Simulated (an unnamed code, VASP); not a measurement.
# One calculation of Na2MgAlC6N6, two programs

Contents of INCAR:

```
PREC     = Accurate       # precision mode
ENCUT    = 1330           # plane-wave cutoff, eV
EDIFF    = 1E-6           # SCF threshold, eV
ISMEAR   = 0              # smearing method
SIGMA    = 0.1            # smearing width, eV
LREAL    = Auto         
LASPH    = T              # aspherical terms in the spheres
NELM     = 120            # most SCF steps
ALGO     = Normal         # electronic algorithm
ISIF     = 2              # what is computed and relaxed
LWAVE    = F              # write WAVECAR
LCHARG   = T              # write CHGCAR
GGA      = PE             # functional
LELF     = T              # ELF
LVHAR    = T            
NBANDS   = 56             # bands
GGA_COMPAT= F
```

KPOINTS

```
Automatic mesh
0
Gamma
  4 4 4
```

File POSCAR:

```
Na2MgAlC6N6
1.0
    0.0000000000      5.1200000000      5.1200000000
    5.1200000000      0.0000000000      5.1200000000
    5.1200000000      5.1200000000      0.0000000000
Na Mg Al C N
2 1 1 6 6
Direct
    0.2500000000      0.2500000000      0.2500000000
    0.7500000000      0.7500000000      0.7500000000
    0.5000000000      0.5000000000      0.5000000000
    0.0000000000      0.0000000000      0.0000000000
    0.8168945300      0.1831054700      0.1831054700
    0.1831054700      0.8168945300      0.1831054700
    0.1831054700      0.1831054700      0.8168945300
    0.1831054700      0.8168945300      0.8168945300
    0.8168945300      0.1831054700      0.8168945300
    0.8168945300      0.8168945300      0.1831054700
    0.7026367200      0.2973632800      0.2973632800
    0.2973632800      0.7026367200      0.2973632800
    0.2973632800      0.2973632800      0.7026367200
    0.2973632800      0.7026367200      0.7026367200
    0.7026367200      0.2973632800      0.7026367200
    0.7026367200      0.7026367200      0.2973632800
```

Input for the unnamed code:

```yaml
crystal:
  lattice:
    - [0.0, 5.12, 5.12]
    - [5.12, 0.0, 5.12]
    - [5.12, 5.12, 0.0]
  atoms:
    - { symbol: Na, position: [0.25, 0.25, 0.25] }
    - { symbol: Na, position: [0.75, 0.75, 0.75] }
    - { symbol: Mg, position: [0.5, 0.5, 0.5] }
    - { symbol: Al, position: [0.0, 0.0, 0.0] }
    - { symbol: C, position: [0.81689453, 0.18310547, 0.18310547] }
    - { symbol: C, position: [0.18310547, 0.81689453, 0.18310547] }
    - { symbol: C, position: [0.18310547, 0.18310547, 0.81689453] }
    - { symbol: C, position: [0.18310547, 0.81689453, 0.81689453] }
    - { symbol: C, position: [0.81689453, 0.18310547, 0.81689453] }
    - { symbol: C, position: [0.81689453, 0.81689453, 0.18310547] }
    - { symbol: "N", position: [0.70263672, 0.29736328, 0.29736328] }
    - { symbol: "N", position: [0.29736328, 0.70263672, 0.29736328] }
    - { symbol: "N", position: [0.29736328, 0.29736328, 0.70263672] }
    - { symbol: "N", position: [0.29736328, 0.70263672, 0.70263672] }
    - { symbol: "N", position: [0.70263672, 0.29736328, 0.70263672] }
    - { symbol: "N", position: [0.70263672, 0.70263672, 0.29736328] }
basis:
  ecutwfc: 420
kpoints:
  mp_grid: { grid: [4, 4, 4] }
hamiltonian:
  xc: pbe
scf:
  occupations: { method: gaussian, width: 0.1 }
  lower_state_search: "off"
output:
  forces: true
  stress: true
  eigenvalues: true
```

Alike in both runs: task single point; functional PBE; k mesh 4 × 4 × 4; occupations gaussian, width 0.1 eV; no spin polarisation.

|  | VASP | unnamed code |
| --- | --- | --- |
| version | VASP 6.6.1 | unnamed code |
| potentials or method | VASP PAW PBE potentials, release 64 (Na_sv, Mg_sv, Al, C_h, N_h) | scalar-relativistic, plane waves, PAW |
| plane-wave cutoff (eV) | 1330 | 420 |
| valence electrons in the cell | 85 | 85 |

The unnamed code gave:

* gap on the k mesh at the Fermi level (eV): none
* pressure (GPa): 9.3
* rms of the force components (eV/Å): 0.787

Question: Which values does VASP return?

Answer: gap on the k mesh at the Fermi level (eV): none; pressure (GPa): 9.2; rms of the force components (eV/Å): 0.778.

Atom by atom the forces differ by 0.009 eV/Å (rms over components). A gap of «none» marks a metal or a gap that the smearing closes.

How long it took:

|  | unnamed code | VASP |
| --- | --- | --- |
| wall time | 15 s | not given |
| run on | 1 thread | 1 core |
| processor | Intel Xeon at 2.5 GHz (Skylake/Cascade Lake) | AMD EPYC 7R13 (Zen 3) |
| launch command | `dft run input.yaml --threads 1 --pin off --max-ram 2560MiB --backend cpu --events-out ev --progress --plain --runs-dir out` | `mpirun -np 1 vasp_std > vasp.out` |

Each time is that of a single run on a shared host, so it is rough. A time includes anything else that the run computed. The unnamed code was a development build.
